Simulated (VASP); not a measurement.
Runs of VASP 6.6.1 on Al4N3. The structure is that of space group P4mm (No. 99), or close to it. The cells are those of the table. 

```csv
spin,cell,k mesh,gap on the mesh (eV),moment (μB),largest force (eV/Å)
"collinear, ferromagnetic start","a = 5.023, b = 5.023, c = 19.000 Å, 7 atoms",4 × 4 × 1,none,(a),(b)
off,"a = 3.476, b = 3.476, c = 33.583 Å, 7 atoms",6 × 6 × 1,none,-,0.24
off,"a = 3.281, b = 3.281, c = 35.037 Å, 7 atoms",12 × 12 × 1,none,-,0.10
off,"a = 3.281, b = 3.281, c = 35.037 Å, 7 atoms",6 × 6 × 1,none,-,0.02
"collinear, ferromagnetic start","a = 3.476, b = 3.476, c = 33.583 Å, 7 atoms",4 × 4 × 1,none,0.01,0.02
off,"a = 3.287, b = 3.287, c = 35.037 Å, 7 atoms",12 × 12 × 1,none,-,0.02
off,"a = 5.023, b = 5.023, c = 19.000 Å, 7 atoms",4 × 4 × 1,none,-,1.38
```

Alike in all rows: task single point; level PBE; potentials or basis VASP PAW PBE potentials, release 64 (Al, N); cutoff (eV) 520; smearing gaussian 0.1 eV.

Problem. Estimate the missing entries.

Solution. (a) 5.01; (b) 0.33.

Caveats: some runs use coarse meshes.

A gap of «none» marks levels without a gap at the run's occupations.

Run times: 7 timed runs behind this (PBE single point; inputs of 7 atoms) took 2.5 to 8.9 min of wall time each (median 6.9 min), on one MPI rank of Intel Xeon 6975P-C (Granite Rapids). Launch command: `mpirun -np 1 vasp_std > vasp.out`. The hosts were shared, so the times are rough.
